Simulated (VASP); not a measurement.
Here is a VASP 6.6.1 calculation.

INCAR

```
SYSTEM = NbTe
PREC = Accurate
ENCUT = 600
EDIFF = 1E-6
ISMEAR = -1
SIGMA = 0.05
LREAL = .False.
LASPH = .True.
NELM = 60
ALGO = Normal
ISIF = 3
LWAVE = .False.
LCHARG = .False.
GGA = RE
IVDW = 12
IBRION = 2
NSW = 60
EDIFFG = -0.01
```

KPOINTS

```
regular mesh
0
Gamma
  8 8 7
  0 0 0
```

Contents of POSCAR:

```
NbTe
1.0
    3.7029743866      0.0000000000      0.0000000000
   -1.8514871933      3.2068698884      0.0000000000
    0.0000000000      0.0000000000      3.6942110000
Te Nb
1 1
Direct
    0.6666666667      0.3333333333      0.0000000000
    0.0000000000      0.0000000000      0.5000000000
```

Potentials or basis: VASP PAW PBE potentials, release 64 (Te, Nb_sv).

The run is started by

```sh
$ cat potpaw_PBE.64/Te/POTCAR potpaw_PBE.64/Nb_sv/POTCAR > POTCAR
$ mpirun -np 1 vasp_std > vasp.out
```

Estimate the relaxed cell.

a = 3.577 Å, b = 3.577 Å, c = 3.674 Å, α = 90.00°, β = 90.00°, γ = 120.00°.

Predict the relaxed volume.

20.36 Å³/atom.

Estimate the band gap on the k mesh.

zero (an odd number of electrons rules out a gap without spin polarisation).

Final structure:
```
Te Nb
1.0
     3.57705    0.00000    0.00000
    -1.78853    3.09782    0.00000
     0.00000    0.00000    3.67441
Te Nb
1 1
Direct
  0.66667 0.33333 0.00000
  0.00000 0.00000 0.50000
```

Caveat: the dispersion term is far too large for a dense solid, which distorts pressure and volume; the PAW data sets were made with another functional, which shifts forces and pressure a little; spin-orbit coupling is left out, which moves the levels of the heavy elements; an odd number of electrons without spin polarisation forces a metal; a magnetic or distorted state may lie lower.

Run time: the revPBE+D3(BJ) cell relaxation behind this (2 atoms in its input) took 71 s of wall time on one MPI rank of AMD EPYC 9R45 (Zen 5). The host was shared, so the time is rough.
